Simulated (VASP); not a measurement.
# CdTe: single point with r2SCAN+rVV10

CdTe:

```
Cd Te
1.0
     0.00000    3.32204    3.32204
     3.32204    0.00000    3.32204
     3.32204    3.32204    0.00000
Cd Te
1 1
Direct
  0.00000 0.00000 0.00000
  0.25000 0.25000 0.25000
```

```
Program             : VASP 6.6.1
Task                : single point
Functional          : r2SCAN
Dispersion          : rVV10
Potentials or basis : VASP PAW PBE potentials, release 64 (Cd, Te)
Cutoff              : 550 eV
k mesh              : 8 × 8 × 8
Occupations         : gaussian, width 0.02 eV
Spin                : no spin polarisation
```

| Quantity | Value |
| --- | --- |
| Pressure | -2.0 GPa |
| Band gap on the k mesh | 0.99 eV |

Levels at points of the mesh, in eV from the valence-band top:
| k point | band 7 | band 8 | band 9 | band 10 | band 11 | band 12 |
| --- | --- | --- | --- | --- | --- | --- |
| (0.00, 0.00, 0.00) | 0.00 | 0.00 | 0.00 | 0.99 | 5.05 | 5.05 |
| (0.50, 0.00, 0.00) | -4.10 | -0.69 | -0.69 | 2.11 | 5.57 | 5.57 |
| (0.50, 0.50, 0.00) | -4.00 | -1.67 | -1.67 | 2.94 | 2.94 | 8.95 |

It took 2.8 min on 1 thread of Intel Xeon 8481C, with other jobs on the host, peak memory 0.42 GiB.

Caveat: the PAW data sets were made with another functional, which shifts forces and pressure a little; spin-orbit coupling is left out, which moves the levels of the heavy elements. r2SCAN opens gaps a little over a GGA but as a rule still falls short of measured ones.
